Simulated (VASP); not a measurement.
# AlB3P4 (P-4m2) in VASP: notebook

Runs on AlB3P4. Level: PBE. Tasks: single point, relaxation of shape and atoms at fixed volume.

All numbers are computed with VASP 6.6.1; they aren't measurements. Logs are shortened: lines on timing, memory, paths and dates and some standing lists are left out, and cuts for length are marked.

## 1. The cell of the first run

The structure is tetragonal, space group P-4m2 (No. 115). Conventional cell: a = 3.340 Å, b = 3.340 Å, c = 9.854 Å, α = 90.00°, β = 90.00°, γ = 90.00°. Within 3.0 Å of Al (site symmetry -4m2) lie 4 P at 2.30 Å. B (site symmetry 2mm) has 4 P at 2.00 to 2.01 Å within 2.7 Å. B (site symmetry -4m2) has 4 P at 2.01 Å within 2.7 Å. P (site symmetry 2mm) has 4 B at 2.01 Å within 2.7 Å. P (site symmetry 2mm) has 2 B at 2.00 Å and 2 Al at 2.30 Å within 2.7 Å.

## 2. Single point, PBE

INCAR reads:

```
PREC = Accurate
ENCUT = 500
EDIFF = 1E-6
ISMEAR = 0
SIGMA = 0.2
LREAL = F
LASPH = T
NELM = 120
ALGO = Normal
ISIF = 2
LWAVE = F
LCHARG = F
GGA = PE
NBANDS = 26
GGA_COMPAT = F
```

KPOINTS reads:

```
Automatic mesh
0
Gamma
  5 5 2
```

POSCAR reads:

```
AlB3P4
1.0
    3.3397347235      0.0000000000      0.0000000000
    0.0000000000      3.3397347235      0.0000000000
    0.0000000000      0.0000000000      9.8541819959
Al B P
1 3 4
Direct
    0.0000000000      0.0000000000      0.0000000000
    0.5000000000      0.5000000000      0.7272314650
    0.0000000000      0.0000000000      0.5000000000
    0.5000000000      0.5000000000      0.2727685350
    0.0000000000      0.5000000000      0.6132338027
    0.5000000000      0.0000000000      0.3867661973
    0.0000000000      0.5000000000      0.1610031055
    0.5000000000      0.0000000000      0.8389968945
```

Potentials or basis: VASP PAW PBE potentials, release 64 (Al, B, P).

Started as:

```console
cat potpaw_PBE.64/Al/POTCAR potpaw_PBE.64/B/POTCAR potpaw_PBE.64/P/POTCAR > POTCAR
mpirun -np 1 vasp_std > vasp.out
```

OUTCAR:

```text
PREC = Accurate
   ENCUT = 500
   EDIFF = 1E-6
   ISMEAR = 0
   LREAL = F
   LASPH = T
   NELM = 120
   ISIF = 2
   GGA = PE

 ion  position               nearest neighbor table
   1  0.000  0.000  0.000-   7 2.30   8 2.30   7 2.30   8 2.30
   2  0.500  0.500  0.727-   8 2.00   8 2.00   5 2.01   5 2.01
   3  0.000  0.000  0.500-   5 2.01   6 2.01   5 2.01   6 2.01
   4  0.500  0.500  0.273-   7 2.00   7 2.00   6 2.01   6 2.01
   5  0.000  0.500  0.613-   3 2.01   3 2.01   2 2.01   2 2.01
   6  0.500  0.000  0.387-   3 2.01   3 2.01   4 2.01   4 2.01
   7  0.000  0.500  0.161-   4 2.00   4 2.00   1 2.30   1 2.30
   8  0.500  0.000  0.839-   2 2.00   2 2.00   1 2.30   1 2.30

  LATTYP: Found a simple tetragonal cell.
 ALAT       =     3.3397347235
 C/A-ratio  =     2.9505882388

  Lattice vectors:

 A1 = (   3.3397347235,   0.0000000000,   0.0000000000)
 A2 = (   0.0000000000,   3.3397347235,   0.0000000000)
 A3 = (   0.0000000000,   0.0000000000,   9.8541819959)

Analysis of symmetry for initial positions (statically):
=====================================================================
 Subroutine PRICEL returns:
 Original cell was already a primitive cell.

 Routine SETGRP: Setting up the symmetry group for a
 simple tetragonal supercell.

 Subroutine GETGRP returns: Found  8 space group operations
 (whereof  8 operations were pure point group operations)
 out of a pool of 16 trial point group operations.

The static configuration has the point symmetry D_2d.

Analysis of symmetry for dynamics (positions and initial velocities):
=====================================================================
 Subroutine PRICEL returns:
 Original cell was already a primitive cell.

 Routine SETGRP: Setting up the symmetry group for a
 simple tetragonal supercell.

 Subroutine GETGRP returns: Found  8 space group operations
 (whereof  8 operations were pure point group operations)
 out of a pool of 16 trial point group operations.

The dynamic configuration has the point symmetry D_2d.

 Subroutine INISYM returns: Found  8 space group operations
 (whereof  8 operations are pure point group operations),
 and found     1 'primitive' translations

----------------------------------------------------------------------------------------

                                     Primitive cell

  volume of cell :     109.9119

  direct lattice vectors                    reciprocal lattice vectors
     3.339734723  0.000000000  0.000000000     0.299424979  0.000000000  0.000000000
     0.000000000  3.339734723  0.000000000     0.000000000  0.299424979  0.000000000
     0.000000000  0.000000000  9.854181996     0.000000000  0.000000000  0.101479758

  length of vectors
     3.339734723  3.339734723  9.854181996     0.299424979  0.299424979  0.101479758

  position of ions in fractional coordinates (direct lattice)
     0.000000000  0.000000000  0.000000000
     0.500000000  0.500000000  0.727231465
     0.000000000  0.000000000  0.500000000
     0.500000000  0.500000000  0.272768535
     0.000000000  0.500000000  0.613233803
     0.500000000  0.000000000  0.386766197
     0.000000000  0.500000000  0.161003106
     0.500000000  0.000000000  0.838996894

  ion indices of the primitive-cell ions
   primitive index   ion index
                 1           1
                 2           2
                 3           3
                 4           4
                 5           5
                 6           6
                 7           7
                 8           8

----------------------------------------------------------------------------------------

 KPOINTS: Automatic mesh

Automatic generation of k-mesh.
 Grid dimensions read from file:
 generate k-points for:    5    5    2

 Generating k-lattice:

  Cartesian coordinates                     Fractional coordinates (reciprocal lattice)
     0.059884996  0.000000000  0.000000000     0.200000000  0.000000000  0.000000000
     0.000000000  0.059884996  0.000000000     0.000000000  0.200000000  0.000000000
[... 60 lines left out ...]
      6      -0.8428      2.00000
[... 18 lines left out ...]
     25      12.9413      0.00000
     26      13.3748      0.00000

 k-point     7 :       0.0000    0.0000    0.5000
  band No.  band energies     occupation
      1      -7.8550      2.00000
      2      -7.0888      2.00000
      3      -5.1608      2.00000
      4      -4.4501      2.00000
      5       0.2651      2.00000
      6       0.4880      2.00000
[... 18 lines left out ...]
     25      12.1003      0.00000
     26      12.1003      0.00000

 k-point     8 :       0.2000    0.0000    0.5000
  band No.  band energies     occupation
      1      -7.4255      2.00000
      2      -6.6730      2.00000
      3      -4.8514      2.00000
      4      -4.2163      2.00000
      5      -0.2927      2.00000
      6       0.1196      2.00000
[... 18 lines left out ...]
     25      11.8969      0.00000
     26      12.3909      0.00000

 k-point     9 :       0.4000    0.0000    0.5000
  band No.  band energies     occupation
      1      -6.2066      2.00000
      2      -5.5642      2.00000
      3      -4.6720      2.00000
      4      -4.3000      2.00000
      5      -1.2233      2.00000
      6      -1.1092      2.00000
[... 18 lines left out ...]
     25      12.5875      0.00000
     26      12.6853      0.00000

 k-point    10 :       0.2000    0.2000    0.5000
  band No.  band energies     occupation
      1      -6.9989      2.00000
      2      -6.2601      2.00000
      3      -4.5350      2.00000
      4      -3.9725      2.00000
      5      -0.2576      2.00000
      6      -0.0212      2.00000
[... 18 lines left out ...]
     25      12.1577      0.00000
     26      12.2495      0.00000

 k-point    11 :       0.4000    0.2000    0.5000
  band No.  band energies     occupation
      1      -5.7922      2.00000
      2      -5.1630      2.00000
      3      -4.2963      2.00000
      4      -3.9795      2.00000
      5      -1.0344      2.00000
      6      -0.8211      2.00000
[... 18 lines left out ...]
     25      12.9498      0.00000
     26      13.1305      0.00000

 k-point    12 :       0.4000    0.4000    0.5000
  band No.  band energies     occupation
      1      -4.6538      2.00000
      2      -4.1320      2.00000
      3      -3.5753      2.00000
      4      -3.4358      2.00000
      5      -1.3776      2.00000
      6      -0.8789      2.00000
[... 18 lines left out ...]
     25      13.7283      0.00000
     26      14.4646      0.00000

------------------------ aborting loop because EDIFF is reached ----------------------------------------

  FORCE on cell =-STRESS in cart. coord.  units (eV):
  Direction    XX          YY          ZZ          XY          YZ          ZX
  --------------------------------------------------------------------------------------
  -------------------------------------------------------------------------------------
  Total        0.4093744      0.4093744     -0.4724804      0.0000000      0.0000000      0.0000000
  in kB        5.9674222      5.9674222     -6.8873129      0.0000000      0.0000000      0.0000000
  external PRESSURE =       1.6825105 kB  Pullay stress =       0.0000000 kB

 VOLUME and BASIS-vectors are now :
 -----------------------------------------------------------------------------
  energy-cutoff  :      500.00
  volume of cell :      109.91
      direct lattice vectors                 reciprocal lattice vectors
     3.339734723  0.000000000  0.000000000     0.299424979  0.000000000  0.000000000
     0.000000000  3.339734723  0.000000000     0.000000000  0.299424979  0.000000000
     0.000000000  0.000000000  9.854181996     0.000000000  0.000000000  0.101479758

 POSITION                                       TOTAL-FORCE (eV/Angst)
 -----------------------------------------------------------------------------------
      0.00000      0.00000      0.00000        -0.000000      0.000000      0.000000
      1.66987      1.66987      7.16627         0.000000     -0.000000     -0.026865
      0.00000      0.00000      4.92709        -0.000000      0.000000      0.000000
      1.66987      1.66987      2.68791        -0.000000      0.000000      0.026865
      0.00000      1.66987      6.04292        -0.000000      0.000000      0.077614
      1.66987      0.00000      3.81126         0.000000      0.000000     -0.077614
      0.00000      1.66987      1.58655        -0.000000      0.000000     -0.002083
      1.66987      0.00000      8.26763         0.000000      0.000000      0.002083
 -----------------------------------------------------------------------------------
    total drift:                               -0.000000      0.000000      0.000000

  FREE ENERGIE OF THE ION-ELECTRON SYSTEM (eV)
  ---------------------------------------------------
  free  energy   TOTEN  =       -47.6899482026 eV

  energy  without entropy=      -47.6858719193  energy(sigma->0) =      -47.68791006
```

Run time: 23 s. Hardware: 1 thread of Intel Xeon 8481C, shared host; peak memory 0.2 GiB.

What came out:

```yaml
Free_energy: -47.6899 eV
Pressure: 0.2 GPa
Largest_force: 0.078 eV/Å
Band_gap_on_the_k_mesh: 0.48 eV (least direct gap 0.60 eV)
```

Forces on the atoms (eV/Å):
```
Al   0.000  0.000  0.000
B    0.000  0.000 -0.027
B    0.000  0.000  0.000
B    0.000  0.000  0.027
P    0.000  0.000  0.078
P    0.000  0.000 -0.078
P    0.000  0.000 -0.002
P    0.000  0.000  0.002
```

Levels at points of the mesh, in eV from the valence-band top:
| k point | band 12 | band 13 | band 14 | band 15 | band 16 | band 17 | band 18 | band 19 | band 20 | band 21 |
| --- | --- | --- | --- | --- | --- | --- | --- | --- | --- | --- |
| (0.00, 0.00, 0.00) | -2.28 | -2.28 | -0.75 | 0.00 | 0.00 | 0.60 | 0.61 | 1.39 | 1.47 | 2.82 |
| (0.00, 0.00, 0.50) | -2.05 | -2.05 | -1.78 | -0.32 | -0.32 | 0.53 | 0.64 | 1.57 | 1.76 | 2.25 |

Caveat: semilocal functionals underestimate gaps, and a narrow one can read as zero. A k mesh can miss the band edges.

## 3. Relaxation of shape and atoms at fixed volume, PBE (14.59 Å³/atom)

This run uses another cell than the first one, of 14.59 Å³/atom.

INCAR reads:

```
PREC = Accurate
ENCUT = 500
EDIFF = 1E-7
ISMEAR = 0
SIGMA = 0.02
LREAL = F
LASPH = T
NELM = 120
ALGO = Normal
ISIF = 4
LWAVE = F
LCHARG = F
GGA = PE
IBRION = 2
NSW = 50
EDIFFG = -0.01
GGA_COMPAT = F
NELMIN = 4
```

KPOINTS reads:

```
regular mesh
0
Gamma
  10 10 4
```

POSCAR reads:

```
AlB3P4
1.0
    3.4126319924      0.0000000000      0.0000000000
    0.0000000000      3.4126319924      0.0000000000
    0.0000000000      0.0000000000     10.0189168490
Al B P
1 3 4
Direct
    0.0000000000      0.0000000000      0.0000000000
    0.5000000000      0.5000000000      0.7275422573
    0.0000000000      0.0000000000      0.5000000000
    0.5000000000      0.5000000000      0.2724577427
    0.0000000000      0.5000000000      0.6137232653
    0.5000000000      0.0000000000      0.3862767347
    0.0000000000      0.5000000000      0.1604257658
    0.5000000000      0.0000000000      0.8395742342
```

Potentials or basis: VASP PAW PBE potentials, release 64 (Al, B, P).

Started as:

```console
cat potpaw_PBE.64/Al/POTCAR potpaw_PBE.64/B/POTCAR potpaw_PBE.64/P/POTCAR > POTCAR
mpirun -np 1 vasp_std > vasp.out
```

Wall time 6.3 min (1 thread of Oxide Virtual Turin-like, shared host); peak memory 0.29 GiB.

Results (log left out):

```yaml
Free_energy: -47.6149 eV
Energy_gained_by_relaxing: 0.0 meV/atom
Ionic_steps: 4
Pressure_after_relaxing: -7.1 GPa
Largest_force_after_relaxing: 0.007 eV/Å
Band_gap_on_the_k_mesh: 0.66 eV (least direct gap 0.74 eV)
```

Forces in eV/Å, atoms in the order of the input:
```
Al   0.000  0.000  0.000
B    0.000  0.000  0.007
B    0.000  0.000  0.000
B    0.000  0.000 -0.007
P    0.000  0.000  0.006
P    0.000  0.000 -0.006
P    0.000  0.000 -0.003
P    0.000  0.000  0.003
```

The path:
```csv
step,energy change (eV),largest force (eV/Å),pressure (GPa),volume (Å³)
1,0.0000,0.0496,-7.08,116.68
2,-0.0002,0.0149,-7.06,116.68
3,-0.0002,0.0183,-7.06,116.68
4,-0.0003,0.0066,-7.06,116.68
```

Final structure:
```yaml
crystal:
  lattice:
    - [3.41452, 0.00000, 0.00000]
    - [0.00000, 3.41452, 0.00000]
    - [0.00000, 0.00000, 10.00783]
  atoms:
    - { symbol: Al, position: [0.00000, 0.00000, 0.00000] }
    - { symbol: B, position: [0.50000, 0.50000, 0.72762] }
    - { symbol: B, position: [0.00000, 0.00000, 0.50000] }
    - { symbol: B, position: [0.50000, 0.50000, 0.27238] }
    - { symbol: P, position: [0.00000, 0.50000, 0.61375] }
    - { symbol: P, position: [0.50000, 0.00000, 0.38625] }
    - { symbol: P, position: [0.00000, 0.50000, 0.16013] }
    - { symbol: P, position: [0.50000, 0.00000, 0.83987] }
```

Levels at points of the mesh, in eV from the valence-band top:
```csv
k point,band 13,band 14,band 15,band 16,band 17,band 18,band 19,band 20
"(0.00, 0.00, 0.00)",-2.11,-0.63,0.00,0.00,0.74,0.75,1.47,1.54
"(0.50, 0.00, 0.00)",-2.50,-2.12,-2.02,-0.33,1.49,2.06,2.74,3.22
"(0.50, 0.50, 0.00)",-4.23,-3.96,-3.96,-3.52,0.87,0.87,0.96,1.15
"(0.00, 0.00, 0.50)",-1.88,-1.71,-0.30,-0.30,0.66,0.77,1.69,1.81
"(0.50, 0.00, 0.50)",-2.60,-2.54,-2.52,-0.33,2.21,2.59,2.61,2.99
"(0.50, 0.50, 0.50)",-4.53,-4.23,-4.23,-4.09,1.72,1.72,1.95,2.35
```

Caveat: semilocal functionals underestimate gaps, and a narrow one can read as zero. A k mesh can miss the band edges.

## 4. Relaxation of shape and atoms at fixed volume, PBE (15.14 Å³/atom)

This run uses another cell than the first one, of 15.14 Å³/atom.

INCAR reads:

```
PREC     = Accurate       # precision mode
ENCUT    = 500            # plane-wave cutoff, eV
EDIFF    = 1E-7           # SCF threshold, eV
ISMEAR   = 0              # smearing method
SIGMA    = 0.02           # smearing width, eV
LREAL    = False          # projectors in reciprocal space
LASPH    = True           # aspherical terms in the spheres
NELM     = 120            # most SCF steps
ALGO     = Normal         # electronic algorithm
ISIF     = 4              # what is computed and relaxed
LWAVE    = False          # write WAVECAR
LCHARG   = False          # write CHGCAR
GGA      = PE             # functional
IBRION   = 2              # ionic algorithm
NSW      = 50             # ionic steps
EDIFFG   = -0.01          # ionic threshold
GGA_COMPAT= False        
NELMIN   = 4
```

KPOINTS is that of step 3.

POSCAR reads:

```
AlB3P4
1.0
    3.4568367783      0.0000000000      0.0000000000
    0.0000000000      3.4568367783      0.0000000000
    0.0000000000      0.0000000000     10.1327834183
Al B P
1 3 4
Direct
    0.0000000000      0.0000000000      0.0000000000
    0.5000000000      0.5000000000      0.7277210560
    0.0000000000      0.0000000000      0.5000000000
    0.5000000000      0.5000000000      0.2722789440
    0.0000000000      0.5000000000      0.6138078367
    0.5000000000      0.0000000000      0.3861921633
    0.0000000000      0.5000000000      0.1600720819
    0.5000000000      0.0000000000      0.8399279181
```

Started as:

```console
cat potpaw_PBE.64/Al/POTCAR potpaw_PBE.64/B/POTCAR potpaw_PBE.64/P/POTCAR > POTCAR
mpirun -np 1 vasp_std > vasp.out
```

It took 6.8 min on 1 thread of Oxide Virtual Turin-like, shared host; peak memory 0.29 GiB.

It converged, with:

```
Free energy                  : -47.3716 eV
Energy gained by relaxing    : 0.1 meV/atom
Ionic steps                  : 4
Pressure after relaxing      : -10.6 GPa
Largest force after relaxing : 0.009 eV/Å
Band gap on the k mesh       : 0.74 eV (least direct gap 0.82 eV)
```

Forces in eV/Å, atoms in the order of the input:
```
Al   0.000  0.000  0.000
B    0.000  0.000  0.009
B    0.000  0.000  0.000
B    0.000  0.000 -0.009
P    0.000  0.000  0.007
P    0.000  0.000 -0.007
P    0.000  0.000 -0.004
P    0.000  0.000  0.004
```

Step by step:
```csv
step,energy change (eV),largest force (eV/Å),pressure (GPa),volume (Å³)
1,0.0000,0.0595,-10.66,121.08
2,-0.0004,0.0165,-10.64,121.08
3,-0.0004,0.0216,-10.63,121.08
4,-0.0004,0.0094,-10.63,121.08
```

Final structure:
```
Al B P
1.0
     3.45918    0.00000    0.00000
     0.00000    3.45918    0.00000
     0.00000    0.00000   10.11905
Al B P
1 3 4
Cartesian
  0.0000 0.0000 0.0000
  1.7296 1.7296 7.3648
  0.0000 0.0000 5.0595
  1.7296 1.7296 2.7543
  0.0000 1.7296 6.2114
  1.7296 0.0000 3.9076
  0.0000 1.7296 1.6159
  1.7296 0.0000 8.5032
```

Levels at points of the mesh, in eV from the valence-band top:
| k point | band 13 | band 14 | band 15 | band 16 | band 17 | band 18 | band 19 | band 20 |
| --- | --- | --- | --- | --- | --- | --- | --- | --- |
| (0.00, 0.00, 0.00) | -2.01 | -0.59 | 0.00 | 0.00 | 0.82 | 0.83 | 1.50 | 1.59 |
| (0.50, 0.00, 0.00) | -2.39 | -2.02 | -1.93 | -0.32 | 1.44 | 1.99 | 2.70 | 3.23 |
| (0.50, 0.50, 0.00) | -4.04 | -3.80 | -3.80 | -3.36 | 0.98 | 0.98 | 1.08 | 1.23 |
| (0.00, 0.00, 0.50) | -1.78 | -1.69 | -0.29 | -0.29 | 0.74 | 0.84 | 1.75 | 1.84 |
| (0.50, 0.00, 0.50) | -2.49 | -2.44 | -2.41 | -0.33 | 2.17 | 2.52 | 2.53 | 3.01 |
| (0.50, 0.50, 0.50) | -4.35 | -4.06 | -4.06 | -3.91 | 1.81 | 1.81 | 2.05 | 2.37 |

Caveat: semilocal functionals underestimate gaps, and a narrow one can read as zero. A k mesh can miss the band edges.

## 5. The runs side by side

```csv
task,cell,k mesh,smearing,gap on the mesh (eV),pressure (GPa),largest force (eV/Å)
single point,"a = 3.340, b = 3.340, c = 9.854 Å, 8 atoms, atomic positions A",5 × 5 × 2,gaussian 0.2 eV,0.48,0.2,0.08
relaxation of shape and atoms at fixed volume,"relaxed from a = 3.413, b = 3.413, c = 10.019 Å, 8 atoms, atomic positions B",10 × 10 × 4,gaussian 0.02 eV,0.66,-7.1,0.01
relaxation of shape and atoms at fixed volume,"relaxed from a = 3.457, b = 3.457, c = 10.133 Å, 8 atoms, atomic positions C",10 × 10 × 4,gaussian 0.02 eV,0.74,-10.6,0.01
```

Alike in all rows: level PBE; potentials or basis VASP PAW PBE potentials, release 64 (Al, B, P); no spin polarisation; cutoff (eV) 500.

Caveats: semilocal functionals underestimate gaps, and a narrow one can read as zero.

Total energies depend on the potentials used, so only differences within one code and one set of settings carry meaning.
